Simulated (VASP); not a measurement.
# InPd (Pm-3m) in VASP: further runs

Runs on InPd. Level: LDA. Tasks: single point.

Everything below comes from runs of VASP 6.6.1. Logs are shortened: lines on timing, memory, paths and dates and some standing lists are left out, and cuts for length are marked.

## 1. The cell of the first run

It takes space group Pm-3m (No. 221, cubic). The conventional cell has a = 3.272 Å, b = 3.272 Å, c = 3.272 Å, α = 90.00°, β = 90.00°, γ = 90.00°. In (site symmetry m-3m) has 8 Pd at 2.83 Å and 6 In at 3.27 Å within 3.7 Å. Within 3.7 Å of Pd (site symmetry m-3m) lie 8 In at 2.83 Å and 6 Pd at 3.27 Å.

## 2. Single point, LDA

INCAR

```
ALGO = Normal
EDIFF = 1E-6
ENCUT = 500
GGA_COMPAT = F
ISIF = 2
ISMEAR = 0
LASPH = T
LCHARG = F
LREAL = F
LWAVE = F
NBANDS = 18
NELM = 120
PREC = Accurate
SIGMA = 0.1
```

KPOINTS

```
k-points
0
Gamma
  6 6 6
```

POSCAR

```
InPd
1.0
    3.2718847800      0.0000000000      0.0000000000
    0.0000000000      3.2718847800      0.0000000000
    0.0000000000      0.0000000000      3.2718847800
In Pd
1 1
Direct
    0.0000000000      0.0000000000      0.0000000000
    0.5000000000      0.5000000000      0.5000000000
```

Potentials or basis: VASP PAW LDA potentials, release 64 (In_d, Pd).

Run with:

```bash
$ cat potpaw_LDA.64/In_d/POTCAR potpaw_LDA.64/Pd/POTCAR > POTCAR
$ mpirun -np 1 vasp_std > vasp.out
```

OUTCAR:

```text
EDIFF = 1E-6
   ENCUT = 500
   ISIF = 2
   ISMEAR = 0
   LASPH = T
   LREAL = F
   NELM = 120
   PREC = Accurate

 ion  position               nearest neighbor table
   1  0.000  0.000  0.000-   2 2.83   2 2.83   2 2.83   2 2.83   2 2.83   2 2.83   2 2.83   2 2.83

   2  0.500  0.500  0.500-   1 2.83   1 2.83   1 2.83   1 2.83   1 2.83   1 2.83   1 2.83   1 2.83

  LATTYP: Found a simple cubic cell.
 ALAT       =     3.2718847800

  Lattice vectors:

 A1 = (   3.2718847800,   0.0000000000,   0.0000000000)
 A2 = (   0.0000000000,   3.2718847800,   0.0000000000)
 A3 = (   0.0000000000,   0.0000000000,   3.2718847800)

Analysis of symmetry for initial positions (statically):
=====================================================================
 Subroutine PRICEL returns:
 Original cell was already a primitive cell.

 Routine SETGRP: Setting up the symmetry group for a
 simple cubic supercell.

 Subroutine GETGRP returns: Found 48 space group operations
 (whereof 48 operations were pure point group operations)
 out of a pool of 48 trial point group operations.

The static configuration has the point symmetry O_h .

Analysis of symmetry for dynamics (positions and initial velocities):
=====================================================================
 Subroutine PRICEL returns:
 Original cell was already a primitive cell.

 Routine SETGRP: Setting up the symmetry group for a
 simple cubic supercell.

 Subroutine GETGRP returns: Found 48 space group operations
 (whereof 48 operations were pure point group operations)
 out of a pool of 48 trial point group operations.

The dynamic configuration has the point symmetry O_h .

 Subroutine INISYM returns: Found 48 space group operations
 (whereof 48 operations are pure point group operations),
 and found     1 'primitive' translations

----------------------------------------------------------------------------------------

                                     Primitive cell

  volume of cell :      35.0263

  direct lattice vectors                    reciprocal lattice vectors
     3.271884780  0.000000000  0.000000000     0.305634234  0.000000000  0.000000000
     0.000000000  3.271884780  0.000000000     0.000000000  0.305634234  0.000000000
     0.000000000  0.000000000  3.271884780     0.000000000  0.000000000  0.305634234

  length of vectors
     3.271884780  3.271884780  3.271884780     0.305634234  0.305634234  0.305634234

  position of ions in fractional coordinates (direct lattice)
     0.000000000  0.000000000  0.000000000
     0.500000000  0.500000000  0.500000000

  ion indices of the primitive-cell ions
   primitive index   ion index
                 1           1
                 2           2

----------------------------------------------------------------------------------------

 KPOINTS: k-points

Automatic generation of k-mesh.
 Grid dimensions read from file:
 generate k-points for:    6    6    6

 Generating k-lattice:

  Cartesian coordinates                     Fractional coordinates (reciprocal lattice)
     0.050939039  0.000000000  0.000000000     0.166666667  0.000000000  0.000000000
     0.000000000  0.050939039  0.000000000     0.000000000  0.166666667  0.000000000
     0.000000000  0.000000000  0.050939039     0.000000000  0.000000000  0.166666667

  Length of vectors
     0.050939039  0.050939039  0.050939039

  Shift w.r.t. Gamma in fractional coordinates (k-lattice)
     0.000000000  0.000000000  0.000000000

 Subroutine IBZKPT returns following result:
 ===========================================

 Found     20 irreducible k-points:

 Following reciprocal coordinates:
            Coordinates               Weight
  0.000000  0.000000  0.000000      1.000000
  0.166667  0.000000  0.000000      6.000000
  0.333333  0.000000  0.000000      6.000000
  0.500000  0.000000  0.000000      3.000000
  0.166667  0.166667  0.000000     12.000000
  0.333333  0.166667  0.000000     24.000000
[... 12 lines left out ...]
  0.500000  0.500000  0.333333      6.000000
  0.500000  0.500000  0.500000      1.000000
   k-points           NKPTS =     20   k-points in BZ     NKDIM =     20   number of bands    NBANDS=     18
   number of dos      NEDOS =    301   number of ions     NIONS =      2
   total plane-waves  NPLWV =  13824
   dimension x,y,z NGX =    24 NGY =   24 NGZ =   24
   dimension x,y,z NGXF=    48 NGYF=   48 NGZF=   48
   ions per type =               1   1
   NGX,Y,Z   is equivalent  to a cutoff of  12.19, 12.19, 12.19 a.u.
   NGXF,Y,Z  is equivalent  to a cutoff of  24.39, 24.39, 24.39 a.u.
 SYSTEM =  unknown system
   PREC   = accura    normal or accurate (medium, high low for compatibility)
   ISTART =      0    job   : 0-new  1-cont  2-samecut
   ICHARG =      2    charge: 1-file 2-atom 10-const
   ISPIN  =      1    spin polarized calculation?
   LNONCOLLINEAR =      F non collinear calculations
   LSORBIT =      F    spin-orbit coupling
   LASPH  =      T    aspherical Exc in radial PAW
   ENCUT  =  500.0 eV  36.75 Ry    6.06 a.u.   5.97  5.97  5.97*2*pi/ulx,y,z
   NELM   =    120;   NELMIN=  2; NELMDL= -5     # of ELM steps
   EDIFF  = 0.1E-05   stopping-criterion for ELM
   LREAL  =      F    real-space projection
   EDIFFG = 0.1E-04   stopping-criterion for IOM
   NSW    =      0    number of steps for IOM
   IBRION =     -1    ionic relax: 0-MD 1-quasi-New 2-CG
   NFREE  =      0    steps in history (QN), initial steepest desc. (CG)
   ISIF   =      2    stress and relaxation
   ISYM   =      2    0-nonsym 1-usesym 2-fastsym
   POTIM  = 0.5000    time-step for ionic-motion
   TEBEG  =    0.0;   TEEND  =   0.0 temperature during run
   PSTRESS=    0.0 pullay stress
   NELECT =      23.0000    total number of electrons
   NUPDOWN=      -1.0000    fix difference up-down
   EMIN   =  10.00;   EMAX   =-10.00  energy-range for DOS
   EFERMI =   0.00;   METHOD = LEGACY
   ISMEAR =     0;   SIGMA  =   0.10  broadening in eV -4-tet -1-fermi 0-gaus
   EFERMI_NEDOS =   21; number of points for ismear=-14 and -15
   IALGO  =     38    algorithm
   IMIX   =      4    mixing-type and parameters
     AMIX     =   0.40;   BMIX     =  1.00
     AMIX_MAG =   1.60;   BMIX_MAG =  1.00
  volume/ion in A,a.u.               =      17.51       118.18
  Fermi-wavevector in a.u.,A,eV,Ry     =   1.422938  2.688964 27.548447  2.024754
  Thomas-Fermi vector in A             =   2.543589
   LORBIT       =      0    0 simple, 1 ext, 2 COOP (PROOUT), +10 PAW based schemes
   GGA     = CA    functional components
   LHFCALC =     F    Hartree Fock is set to
   AEXX    =    0.0000 exact exchange contribution
   IVDW    =     0    specifies the selected vdW correction
   LEPSILON=     F    determine dielectric tensor
   LRPA    =     F    only Hartree local field effects (RPA)
 non-spin polarized calculation
 Gauss-broadening in eV      SIGMA  =   0.10
  energy-cutoff  :      500.00
  volume of cell :       35.03
 maximum number of plane-waves:       912
 NGX is ok and might be reduce to    24

 number of electron      22.9999997 magnetization

 Free energy of the ion-electron system (eV)
  ---------------------------------------------------
  ext. energy  EPLUGINS =         0.00000000
  ---------------------------------------------------
  free energy    TOTEN  =       -10.74024468 eV

  energy without entropy =      -10.73803588  energy(sigma->0) =      -10.73914028

 E-fermi :  10.2477     XC(G=0): -12.5388

 val. band max:       10.1401326033   @ k =   0.3333   0.3333   0.0000
 cond. band min:      10.3576347184   @ k =   0.5000   0.3333   0.3333
 fundamental gap:      0.2175021151
 Fermi energy:        10.2477466275

 k-point     1 :       0.0000    0.0000    0.0000
  band No.  band energies     occupation
      1      -4.6170      2.00000
      2      -4.6170      2.00000
      3      -4.2045      2.00000
      4      -4.2045      2.00000
      5      -4.2045      2.00000
      6       0.1216      2.00000
[... 10 lines left out ...]
     17      20.9283      0.00000
     18      26.2646      0.00000

 k-point     2 :       0.1667    0.0000    0.0000
  band No.  band energies     occupation
      1      -4.6021      2.00000
      2      -4.5276      2.00000
      3      -4.2317      2.00000
      4      -4.2317      2.00000
      5      -4.1962      2.00000
      6       0.5621      2.00000
[... 10 lines left out ...]
     17      23.3799      0.00000
     18      25.4622      0.00000

 k-point     3 :       0.3333    0.0000    0.0000
  band No.  band energies     occupation
      1      -4.5721      2.00000
      2      -4.3503      2.00000
      3      -4.2856      2.00000
      4      -4.2856      2.00000
      5      -4.1794      2.00000
      6       1.8595      2.00000
[... 10 lines left out ...]
     17      23.6436      0.00000
     18      23.6496      0.00000

 k-point     4 :       0.5000    0.0000    0.0000
  band No.  band energies     occupation
      1      -4.5571      2.00000
      2      -4.3122      2.00000
      3      -4.3122      2.00000
      4      -4.2625      2.00000
      5      -4.1711      2.00000
      6       3.6071      2.00000
[... 291 lines left out ...]
      4      -4.1467      2.00000
      5      -4.0464      2.00000
      6       4.5726      2.00000
[... 10 lines left out ...]
     17      18.9133      0.00000
     18      20.4421      0.00000

 k-point    19 :       0.5000    0.5000    0.3333
  band No.  band energies     occupation
      1      -4.5036      2.00000
      2      -4.4488      2.00000
      3      -4.4488      2.00000
      4      -4.0965      2.00000
      5      -3.9864      2.00000
      6       4.8839      2.00000
[... 10 lines left out ...]
     17      17.2211      0.00000
     18      17.9918      0.00000

 k-point    20 :       0.5000    0.5000    0.5000
  band No.  band energies     occupation
      1      -4.4819      2.00000
      2      -4.4819      2.00000
      3      -4.4819      2.00000
      4      -3.9843      2.00000
      5      -3.9843      2.00000
      6       5.3311      2.00000
[... 10 lines left out ...]
     17      14.6199      0.00000
     18      15.7796      0.00000

------------------------ aborting loop because EDIFF is reached ----------------------------------------

  FORCE on cell =-STRESS in cart. coord.  units (eV):
  Direction    XX          YY          ZZ          XY          YZ          ZX
  --------------------------------------------------------------------------------------
  -------------------------------------------------------------------------------------
  Total       -1.3934258     -1.3934258     -1.3934258      0.0000000      0.0000000     -0.0000000
  in kB      -63.7382912    -63.7382912    -63.7382912      0.0000000      0.0000000     -0.0000000
  external PRESSURE =     -63.7382912 kB  Pullay stress =       0.0000000 kB

 VOLUME and BASIS-vectors are now :
 -----------------------------------------------------------------------------
  energy-cutoff  :      500.00
  volume of cell :       35.03
      direct lattice vectors                 reciprocal lattice vectors
     3.271884780  0.000000000  0.000000000     0.305634234  0.000000000  0.000000000
     0.000000000  3.271884780  0.000000000     0.000000000  0.305634234  0.000000000
     0.000000000  0.000000000  3.271884780     0.000000000  0.000000000  0.305634234

 POSITION                                       TOTAL-FORCE (eV/Angst)
 -----------------------------------------------------------------------------------
      0.00000      0.00000      0.00000         0.000000      0.000000      0.000000
      1.63594      1.63594      1.63594         0.000000      0.000000      0.000000
 -----------------------------------------------------------------------------------
    total drift:                                0.000000      0.000000     -0.000000

  FREE ENERGIE OF THE ION-ELECTRON SYSTEM (eV)
  ---------------------------------------------------
  free  energy   TOTEN  =       -10.7402446802 eV

  energy  without entropy=      -10.7380358765  energy(sigma->0) =      -10.73914028
```

Run time: 7.8 s. Hardware: 1 thread of Intel Xeon 8481C, shared host; peak memory 0.13 GiB.

What came out:

| Property | Result |
| --- | --- |
| Free energy | -10.7402 eV |
| Pressure | -6.4 GPa |
| Band gap on the k mesh | zero (an odd number of electrons rules out a gap without spin polarisation) |

Levels at points of the mesh, in eV from the Fermi level:
```tsv
k point	band 7	band 8	band 9	band 10	band 11	band 12	band 13	band 14	band 15	band 16
(0.00, 0.00, 0.00)	-3.85	-3.85	-2.32	-2.32	-2.32	4.12	4.12	4.12	9.24	10.68
(0.50, 0.00, 0.00)	-6.05	-3.84	-3.32	-3.32	-2.40	-1.16	9.45	9.45	9.98	10.67
(0.50, 0.50, 0.00)	-3.53	-2.73	-2.73	-2.35	-2.35	-1.74	1.37	2.40	9.31	11.30
(0.50, 0.50, 0.50)	-4.92	-4.92	-1.70	-1.70	-0.25	3.78	3.78	3.78	4.37	4.37
```

Caveat: the cell stands under tension; spin-orbit coupling is left out, which moves the levels of the heavy elements.

## 3. Single point, LDA

This run uses another cell than the first one, of 16.60 Å³/atom.

INCAR

```
SYSTEM = InPd
  PREC = Accurate
  ENCUT = 500
  EDIFF = 1E-6
  ISMEAR = 0
  SIGMA = 0.1
  LREAL = .False.
  LASPH = .True.
  NELM = 120
  ALGO = Normal
  ISIF = 2
  LWAVE = .False.
  LCHARG = .False.
  GGA = CA
  NBANDS = 18
  GGA_COMPAT = .False.
```

KPOINTS

```
regular mesh
0
Gamma
  9 9 18
  0 0 0
```

POSCAR

```
InPd
1.0
    4.5452545714      0.0000000000      0.0000000000
   -2.2726272857      3.9363059255      0.0000000000
    2.2726272857      1.3121019752      1.8555924085
In Pd
1 1
Direct
    0.0000000000      0.0000000000      0.0000000000
    0.0000000000      0.5000000000      0.5000000000
```

Potentials or basis: VASP PAW LDA potentials, release 64 (In_d, Pd).

Run with:

```bash
$ cat potpaw_LDA.64/In_d/POTCAR potpaw_LDA.64/Pd/POTCAR > POTCAR
$ mpirun -np 1 vasp_std > vasp.out
```

Run time: 28 s. Hardware: 1 thread of Intel Xeon 8481C, shared host; peak memory 0.19 GiB.

It converged, with:

* Free energy: -10.7930 eV
* Pressure: 0.7 GPa
* Band gap on the k mesh: zero (an odd number of electrons rules out a gap without spin polarisation)

Levels at points of the mesh, in eV from the Fermi level:
| k point | band 8 | band 9 | band 10 | band 11 | band 12 | band 13 | band 14 | band 15 |
| --- | --- | --- | --- | --- | --- | --- | --- | --- |
| (0.00, 0.00, 0.00) | -4.14 | -2.46 | -2.46 | -2.46 | 4.16 | 4.16 | 4.16 | 9.91 |
| (0.00, 0.00, 0.50) | -5.30 | -1.78 | -1.78 | -0.09 | 3.82 | 3.82 | 3.82 | 4.55 |

Caveat: spin-orbit coupling is left out, which moves the levels of the heavy elements.

The gap in the log of VASP goes by the Fermi energy; the results here count the filled bands.